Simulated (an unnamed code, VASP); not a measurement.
**MgGaC4N4: VASP beside the unnamed code**

```
Mg Ga C N
1.0
     5.97987    0.00000    0.00000
     0.00000    5.97987    0.00000
     0.00000    0.00000    5.97987
Mg Ga C N
1 1 4 4
Direct
  0.50000 0.50000 0.50000
  0.00000 0.00000 0.00000
  0.18979 0.18979 0.18979
  0.18979 0.81021 0.81021
  0.81021 0.18979 0.81021
  0.81021 0.81021 0.18979
  0.30296 0.30296 0.30296
  0.30296 0.69704 0.69704
  0.69704 0.30296 0.69704
  0.69704 0.69704 0.30296
```

Alike in both runs: task relaxation of cell and atoms; functional PBE; k mesh 6 × 6 × 6; occupations gaussian, width 0.1 eV; no spin polarisation.

```csv
,VASP,unnamed code
version,VASP 6.6.1,unnamed code
potentials or method,"VASP PAW PBE potentials, release 64 (Mg, Ga_d, C, N)","scalar-relativistic, plane waves, PAW"
plane-wave cutoff (eV),600,420
valence electrons in the cell,51,59
```

The unnamed code gave:

```
gap on the k mesh at the Fermi level, each at its own relaxed structure (eV)  : none
relaxed volume (Å³/atom)                                                      : 21.46
relaxed length of the cell vector where the two differ most in proportion (Å) : 5.987
```

**Question.** What did VASP give for the same quantities?

**Answer.** gap on the k mesh at the Fermi level, each at its own relaxed structure (eV): none; relaxed volume (Å³/atom): 21.41; relaxed length of the cell vector where the two differ most in proportion (Å): 5.982.

A gap of «none» marks a metal or a gap that the smearing closes. VASP's potentials hold 51 valence electrons a cell and the unnamed code's 59, so a difference there can come from the potentials and not from the codes.

Noted on VASP's run: the standard files for N, O and F lose accuracy on very short bonds.

Run times:

|  | VASP | unnamed code |
| --- | --- | --- |
| wall time | not given | 20 s |
| run on | 1 core | 1 thread |
| processor | Intel Xeon 6975P-C (Granite Rapids) | AMD EPYC 9R45 (Zen 5) |
| launch command | `mpirun -np 1 vasp_std > vasp.out` | `dft run input.yaml --threads 1 --pin off --max-ram 2560MiB --backend cpu --events-out ev --progress --plain --runs-dir out` |

Each time is that of a single run on a host shared with other jobs, which can slow it. The unnamed code's time covers its whole relaxation, of 4 steps. The unnamed code was a development build. These times show the scale of the cost.
